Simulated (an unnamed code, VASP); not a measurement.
**Two plane-wave programs on MoS2**

INCAR

```
PREC = Accurate
ENCUT = 520
EDIFF = 1E-6
ISMEAR = 0
SIGMA = 0.05
LREAL = F
LASPH = T
NELM = 100
ALGO = Normal
ISIF = 2
LWAVE = F
LCHARG = F
GGA = PE
IVDW = 12
NBANDS = 35
```

Contents of KPOINTS:

```
Automatic mesh
0
Gamma
  12 12 4
```

File POSCAR:

```
MoS2
1.0
    3.1021108555      0.0000000000      0.0000000000
   -1.5510554278      2.6865068063      0.0000000000
    0.0000000000      0.0000000000     12.2721151994
Mo S
2 4
Direct
    0.3333333333      0.6666666667      0.2500000000
    0.6666666667      0.3333333333      0.7500000000
    0.3333333333      0.6666666667      0.6204905687
    0.6666666667      0.3333333333      0.1204905687
    0.3333333333      0.6666666667      0.8795094313
    0.6666666667      0.3333333333      0.3795094313
```

Input for the unnamed code:

```yaml
crystal:
  lattice:
    - [3.1021108587, 0.0, 0.0]
    - [-1.5510554294, 2.686506809, 0.0]
    - [0.0, 0.0, 12.2721151923]
  atoms:
    - { symbol: Mo, position: [0.3333333333, 0.6666666667, 0.25] }
    - { symbol: Mo, position: [0.6666666667, 0.3333333333, 0.75] }
    - { symbol: S, position: [0.3333333333, 0.6666666667, 0.6204905688] }
    - { symbol: S, position: [0.6666666667, 0.3333333333, 0.1204905688] }
    - { symbol: S, position: [0.3333333333, 0.6666666667, 0.8795094312] }
    - { symbol: S, position: [0.6666666667, 0.3333333333, 0.3795094312] }
basis:
  ecutwfc: 420
kpoints:
  mp_grid: { grid: [12, 12, 4] }
hamiltonian:
  xc: pbe
  dispersion: d3bj
scf:
  occupations: { method: gaussian, width: 0.05 }
output:
  forces: true
  stress: true
  eigenvalues: true
```

Change from the starting cell: strain -0.015 along x and y, +0.015 along z, atoms carried along.

Alike in both runs: task single point; functional PBE; dispersion D3(BJ); k mesh 12 × 12 × 4; occupations gaussian, width 0.05 eV; no spin polarisation.

```csv
,VASP,unnamed code
version,VASP 6.6.1,unnamed code
potentials or method,"VASP PAW PBE potentials, release 64 (Mo_sv, S)","scalar-relativistic, plane waves, PAW"
plane-wave cutoff (eV),520,420
valence electrons in the cell,52,52
```

The unnamed code gave:

```
gap on the k mesh at the Fermi level (eV)                     : 0.88
least direct gap on the mesh (eV)                             : 1.89
pressure (GPa)                                                : 2.1
traceless stress, the component that is largest in VASP (GPa) : -3.71
rms of the force components (eV/Å)                            : 0.053
```

**Question.** Estimate VASP's values.

**Answer.** gap on the k mesh at the Fermi level (eV): 0.90; least direct gap on the mesh (eV): 1.90; pressure (GPa): 1.9; traceless stress, the component that is largest in VASP (GPa): -3.76; rms of the force components (eV/Å): 0.060.

Atom by atom the forces differ by 0.006 eV/Å (rms over components).

Time and hardware:

- unnamed code: 4.3 s of wall time on 2 threads of an Intel Xeon at 2.7 GHz, started by `dft run input.yaml --threads 2 --pin off --max-ram 5120MiB --backend cpu --events-out ev --progress --plain --runs-dir out`.

Each time is that of a single run on a shared host, so it is rough. A run may also have computed things that aren't shown. The unnamed code was a development build.
